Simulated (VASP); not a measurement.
# ZrTeSe in VASP: further runs, part 2 of 2

VASP 6.6.1. The steps go on from the part before.

## 5. Relaxation of cell and atoms, r2SCAN

This run uses another cell than the first one.

The input, POSCAR:

```
ZrTeSe
1.0
    3.8226480233      0.0000000000      0.0000000000
   -1.9113240117      3.3105102979      0.0000000000
    0.0000000000      0.0000000000     31.6293141208
Zr Se Te
1 1 1
Direct
    0.3333333333      0.6666666667      0.2888012843
    0.6666666667      0.3333333333      0.3381805638
    0.6666666667      0.3333333333      0.2266566437
```

The input, INCAR.step1:

```
ALGO = Normal ; DIPOL = 0.5 0.5 0.285
EDIFF = 1E-5 ; EDIFFG = -0.005
ENCUT = 550 ; GGA = PE
GGA_COMPAT = F ; IBRION = 2
IDIPOL = 3 ; ISIF = 3
ISMEAR = -1 ; LASPH = T
LATTICE_CONSTRAINTS = .TRUE. .TRUE. .FALSE. ; LCHARG = F
LDIPOL = T ; LREAL = F
LWAVE = T ; NELM = 120
NELMDL = -8 ; NELMIN = 4
NSW = 100 ; PREC = Accurate
SIGMA = 0.02
```

The input, INCAR.step2:

```
ALGO = Normal ; DIPOL = 0.5 0.5 0.285
EDIFF = 1E-7 ; EDIFFG = -0.005
ENCUT = 550 ; GGA_COMPAT = F
IBRION = 2 ; IDIPOL = 3
ISIF = 3 ; ISMEAR = -1
ISTART = 1 ; LASPH = T
LATTICE_CONSTRAINTS = .TRUE. .TRUE. .FALSE. ; LCHARG = F
LDIPOL = T ; LMIXTAU = T
LREAL = F ; LWAVE = F
METAGGA = R2SCAN ; NELM = 120
NELMIN = 4 ; NSW = 80
PREC = Accurate ; SIGMA = 0.02
```

The input, KPOINTS:

```
k-points
0
Gamma
  12 12 1
```

Potentials or basis: VASP PAW PBE potentials, release 64 (Zr_sv, Se, Te).

Launch:

```
$ cat potpaw_PBE.64/Zr_sv/POTCAR potpaw_PBE.64/Se/POTCAR potpaw_PBE.64/Te/POTCAR > POTCAR
$ cp INCAR.step1 INCAR
$ mpirun -np 1 vasp_std > vasp.out
$ cp INCAR.step2 INCAR
$ mpirun -np 1 vasp_std > vasp.out
```

OUTCAR:

```text
EDIFF = 1E-7
   EDIFFG = -0.005
   ENCUT = 550
   IBRION = 2
   ISIF = 3
   ISMEAR = -1
   ISTART = 1
   LASPH = T
   LREAL = F
   METAGGA = R2SCAN
   NELM = 120
   NELMIN = 4
   NSW = 80
   PREC = Accurate

 ion  position               nearest neighbor table
   1  0.333  0.667  0.289-   2 2.70   2 2.70   2 2.70   3 2.96   3 2.96   3 2.96
   2  0.667  0.333  0.338-   1 2.70   1 2.70   1 2.70
   3  0.667  0.333  0.227-   1 2.96   1 2.96   1 2.96

  LATTYP: Found a hexagonal cell.
 ALAT       =     3.8226480233
 C/A-ratio  =     8.2741894959

  Lattice vectors:

 A1 = (   3.8226480233,   0.0000000000,   0.0000000000)
 A2 = (  -1.9113240117,   3.3105102979,   0.0000000000)
 A3 = (   0.0000000000,   0.0000000000,  31.6293141208)

Analysis of symmetry for initial positions (statically):
=====================================================================
 Subroutine PRICEL returns:
 Original cell was already a primitive cell.

 Routine SETGRP: Setting up the symmetry group for a
 hexagonal supercell.

 Subroutine GETGRP returns: Found  6 space group operations
 (whereof  6 operations were pure point group operations)
 out of a pool of 24 trial point group operations.

The static configuration has the point symmetry C_3v.

Analysis of symmetry for dynamics (positions and initial velocities):
=====================================================================
 Subroutine PRICEL returns:
 Original cell was already a primitive cell.

 Routine SETGRP: Setting up the symmetry group for a
 hexagonal supercell.

 Subroutine GETGRP returns: Found  6 space group operations
 (whereof  6 operations were pure point group operations)
 out of a pool of 24 trial point group operations.

The dynamic configuration has the point symmetry C_3v.

 Subroutine INISYM returns: Found  6 space group operations
 (whereof  6 operations are pure point group operations),
[... 123 lines left out ...]
 conjugate gradient relaxation of ions
 non-spin polarized calculation
  energy-cutoff  :      550.00
  volume of cell :      400.27
 maximum number of plane-waves:     11801
 NGX is ok and might be reduce to    30
   NGX = 15   NGY = 15   NGZ =121

--------------------------------------- Ionic step        1  -------------------------------------------

 number of electron      24.0000000 magnetization

 Free energy of the ion-electron system (eV)
  ---------------------------------------------------
  ext. energy  EPLUGINS =         0.00000000
  ---------------------------------------------------
  free energy    TOTEN  =       -65.98833909 eV

  energy without entropy =      -65.98833909  energy(sigma->0) =      -65.98833909

------------------------ aborting loop because EDIFF is reached ----------------------------------------

  FORCE on cell =-STRESS in cart. coord.  units (eV):
  Direction    XX          YY          ZZ          XY          YZ          ZX
  --------------------------------------------------------------------------------------
  -------------------------------------------------------------------------------------
  Total       -0.0273588     -0.0273588     -0.4588607      0.0000000      0.0000000      0.0000000
  in kB       -0.1095111     -0.1095111     -1.8367178      0.0000000      0.0000000      0.0000000
  external PRESSURE =      -0.6852466 kB  Pullay stress =       0.0000000 kB
[... 172 lines left out ...]
--------------------------------------- Ionic step        6  -------------------------------------------

 number of electron      24.0000000 magnetization

 dipolmoment           0.000000      0.000000     -0.007277 electrons x Angstroem

 Free energy of the ion-electron system (eV)
  ---------------------------------------------------
  ext. energy  EPLUGINS =         0.00000000
  ---------------------------------------------------
  free energy    TOTEN  =       -65.98996642 eV

  energy without entropy =      -65.98996642  energy(sigma->0) =      -65.98996642

 E-fermi :  -3.3456     XC(G=0):  -2.3152

 val. band max:       -3.7128325746   @ k =   0.0000   0.0000   0.0000
 cond. band min:      -2.9567240070   @ k =   0.4167   0.0000   0.0000
 fundamental gap:      0.7561085676
 Fermi energy:        -3.3455885875

 k-point     1 :       0.0000    0.0000    0.0000
  band No.  band energies     occupation
      1     -54.4623      2.00000
      2     -31.7568      2.00000
      3     -31.7568      2.00000
      4     -31.7415      2.00000
      5     -16.8053      2.00000
      6     -14.6055      2.00000
[... 340 lines left out ...]
      5     -16.1135      2.00000
      6     -13.4519      2.00000
[... 8 lines left out ...]
     15       0.3288      0.00000
     16       0.4979      0.00000

------------------------ aborting loop because EDIFF is reached ----------------------------------------

 vacuum level on the upper side and lower side of the slab       (xc-potential included)        -0.041         0.057

  FORCE on cell =-STRESS in cart. coord.  units (eV):
  Direction    XX          YY          ZZ          XY          YZ          ZX
  --------------------------------------------------------------------------------------
  -------------------------------------------------------------------------------------
  Total        0.0013544      0.0013544     -0.0030715     -0.0000000      0.0000000     -0.0000000
  in kB        0.0054068      0.0054068     -0.0122617     -0.0000000      0.0000000     -0.0000000
  external PRESSURE =      -0.0004827 kB  Pullay stress =       0.0000000 kB
[... 18 lines left out ...]
  FREE ENERGIE OF THE ION-ELECTRON SYSTEM (eV)
  ---------------------------------------------------
  free  energy   TOTEN  =       -65.9899664154 eV

  energy  without entropy=      -65.9899664152  energy(sigma->0) =      -65.98996642

 reached required accuracy - stopping structural energy minimisation

 vacuum level on the upper side and lower side of the slab         2.239         2.340
```

OSZICAR.step1:

```text
N       E                     dE             d eps       ncg     rms          rms(c)
DAV:   1     0.166989549452E+03    0.16699E+03   -0.97712E+03   792   0.110E+03
DAV:   2     0.616175525822E+00   -0.16637E+03   -0.16333E+03   856   0.222E+02
DAV:   3    -0.185524342998E+02   -0.19169E+02   -0.19060E+02  1064   0.732E+01
[... 100 lines left out ...]
       N       E                     dE             d eps       ncg     rms          rms(c)
DAV:   1    -0.181927768900E+02   -0.56964E-05   -0.14388E-04   664   0.106E-01    0.121E-02
DAV:   2    -0.181927733152E+02    0.35747E-05   -0.89319E-06   464   0.265E-02    0.536E-03
DAV:   3    -0.181927725932E+02    0.72206E-06   -0.35144E-06   336   0.121E-02    0.452E-03
DAV:   4    -0.181927724701E+02    0.12305E-06   -0.11428E-06   304   0.739E-03
  14 F= -.18192772E+02 E0= -.18192772E+02  d E =-.216694E-04
```

It took 78 min on 1 thread of Intel Xeon 6975P-C (Granite Rapids), shared host; peak memory 0.81 GiB.

What came out:

```yaml
Free_energy: -65.9900 eV
Relaxed_cell: a = 3.828 Å, b = 3.828 Å, c = 31.629 Å, α = 90.00°, β = 90.00°, γ = 120.00°
Space_group_after_relaxing_to_0.1_Å: P3m1 (No. 156)
Energy_gained_by_relaxing: 0.5 meV/atom
Ionic_steps: 6
Largest_force_after_relaxing: 0.004 eV/Å
Band_gap_on_the_k_mesh: 0.76 eV (least direct gap 1.12 eV)
```

Forces in eV/Å, atoms in the order of the input:
```
Zr   0.000  0.000 -0.003
Se   0.000  0.000  0.004
Te   0.000  0.000 -0.001
```

Step by step:
```tsv
step	energy change (eV)	largest force (eV/Å)	pressure (GPa)	volume (Å³)
1	0.0000	0.1646	-0.07	400.27
2	-0.0012	0.0473	0.00	399.91
3	-0.0013	0.0380	0.02	399.82
4	-0.0016	0.0266	-0.01	401.22
5	-0.0016	0.0262	-0.01	401.43
6	-0.0016	0.0036	0.00	401.34
```

Final structure:
```xyz
3
Lattice="3.8277 0.0000 0.0000 -1.9139 3.3149 0.0000 0.0000 0.0000 31.6293" Properties=species:S:1:pos:R:3 pbc="T T T"
Zr    0.0000    2.2100    9.1313
Se    1.9139    1.1050   10.6863
Te    1.9139    1.1050    7.1825
```

Caveat: the relaxation moved the vacuum too, so the length across it says nothing of the material; semilocal functionals underestimate gaps, and a narrow one can read as zero; the PAW data sets were made with another functional, which shifts forces and pressure a little; spin-orbit coupling is left out, which moves the levels of the heavy elements.

## 6. Single point, r2SCANh

This run uses another cell than the first one.

The input, POSCAR:

```
ZrTeSe
1.0
    3.8274348673      0.0000000000      0.0000000000
   -1.9137174337      3.3146558264      0.0000000000
    0.0000000000      0.0000000000     31.6293141208
Zr Se Te
1 1 1
Direct
    0.3333333333      0.6666666667      0.2886784339
    0.6666666667      0.3333333333      0.3378524803
    0.6666666667      0.3333333333      0.2271075776
```

The input, INCAR.step1:

```
SYSTEM = ZrTeSe
  ALGO = Normal
  DIPOL = 0.5 0.5 0.285
  EDIFF = 1E-5
  ENCUT = 520
  GGA = PE
  IDIPOL = 3
  ISIF = 2
  ISMEAR = 0
  LASPH = .TRUE.
  LCHARG = .FALSE.
  LDIPOL = .TRUE.
  LREAL = .FALSE.
  LWAVE = .TRUE.
  NBANDS = 19
  NELM = 80
  PREC = Accurate
  SIGMA = 0.01
```

The input, INCAR.step2:

```
SYSTEM = ZrTeSe
  AEXX = 0.1
  ALGO = Normal
  DIPOL = 0.5 0.5 0.285
  EDIFF = 1E-6
  ENCUT = 520
  IDIPOL = 3
  ISIF = 2
  ISMEAR = 0
  ISTART = 1
  LASPH = .TRUE.
  LCHARG = .FALSE.
  LDIPOL = .TRUE.
  LHFCALC = .TRUE.
  LMIXTAU = .TRUE.
  LREAL = .FALSE.
  LWAVE = .FALSE.
  METAGGA = R2SCAN
  NBANDS = 19
  NELM = 80
  PREC = Accurate
  PRECFOCK = Normal
  SIGMA = 0.01
```

The input, KPOINTS:

```
k-points
0
G
  6 6 1
  0 0 0
```

Potentials or basis: VASP PAW PBE potentials, release 64 (Zr_sv, Se, Te).

Launch:

```
$ cat potpaw_PBE.64/Zr_sv/POTCAR potpaw_PBE.64/Se/POTCAR potpaw_PBE.64/Te/POTCAR > POTCAR
$ cp INCAR.step1 INCAR
$ mpirun -np 1 vasp_std > vasp.out
$ cp INCAR.step2 INCAR
$ mpirun -np 1 vasp_std > vasp.out
```

It took 51 min on 1 thread of Intel Xeon 6975P-C (Granite Rapids), shared host; peak memory 0.62 GiB.

It converged, with:

- Free energy: -63.5555 eV
- Largest force: 0.139 eV/Å
- Band gap on the k mesh: 1.24 eV (least direct gap 1.62 eV)

Forces in eV/Å, atoms in the order of the input:
```
Zr   0.000  0.000 -0.084
Se   0.000  0.000 -0.055
Te   0.000  0.000  0.139
```

Levels at points of the mesh, in eV from the valence-band top:
```tsv
k point	band 8	band 9	band 10	band 11	band 12	band 13	band 14	band 15	band 16	band 17
(0.00, 0.00, 0.00)	-1.98	-1.98	-0.83	0.00	0.00	2.61	3.90	3.90	4.27	4.27
(0.50, 0.00, 0.00)	-3.36	-2.89	-2.25	-0.69	-0.38	1.24	3.81	4.18	4.72	5.42
```

Caveat: the PAW data sets were made with another functional, which shifts forces and pressure a little; spin-orbit coupling is left out, which moves the levels of the heavy elements.

## 7. The runs side by side

```csv
task,level,potentials or basis,cell,k mesh,cutoff (eV),smearing,grid for exact exchange (PRECFOCK),share of exact exchange,gap on the mesh (eV),relaxed volume (Å³/atom)
relaxation of cell and atoms,PBE,"VASP PAW PBE potentials, release 64 (Zr_sv, Se, Te)","relaxed from a = 4.009, b = 4.009, c = 18.000 Å, angles 90.0, 90.0, 120.0°, 3 atoms, atomic positions A",6 × 6 × 1,500,fermi-dirac 0.02 eV,-,-,0.46,75.91
relaxation of cell and atoms,PBEsol,"VASP PAW PBE potentials, release 64 (Zr_sv, Se, Te)","relaxed from a = 3.823, b = 3.823, c = 31.629 Å, angles 90.0, 90.0, 120.0°, 3 atoms, atomic positions B",12 × 12 × 1,500,fermi-dirac 0.02 eV,-,-,0.25,128.29
relaxation of cell and atoms,LDA,"VASP PAW LDA potentials, release 64 (Zr_sv, Se, Te)","relaxed from a = 3.823, b = 3.823, c = 31.629 Å, angles 90.0, 90.0, 120.0°, 3 atoms, atomic positions B",12 × 12 × 1,500,fermi-dirac 0.02 eV,-,-,0.20,126.08
relaxation of cell and atoms,r2SCAN,"VASP PAW PBE potentials, release 64 (Zr_sv, Se, Te)","relaxed from a = 3.823, b = 3.823, c = 31.629 Å, angles 90.0, 90.0, 120.0°, 3 atoms, atomic positions B",12 × 12 × 1,550,fermi-dirac 0.02 eV,-,-,0.76,133.78
single point,r2SCANh,"VASP PAW PBE potentials, release 64 (Zr_sv, Se, Te)","a = 3.827, b = 3.827, c = 31.629 Å, angles 90.0, 90.0, 120.0°, 3 atoms, atomic positions C",6 × 6 × 1,520,gaussian 0.01 eV,Normal,0.1,1.24,-
```

Alike in all rows: no spin polarisation.

Caveats: spin-orbit coupling is left out, which moves the levels of the heavy elements; the relaxation moved the vacuum too, so the length across it says nothing of the material (at least some runs); semilocal functionals underestimate gaps, and a narrow one can read as zero (at least some runs); the PAW data sets were made with another functional, which shifts forces and pressure a little (at least some runs).

Total energies depend on the potentials used, so only differences within one code and one set of settings carry meaning.
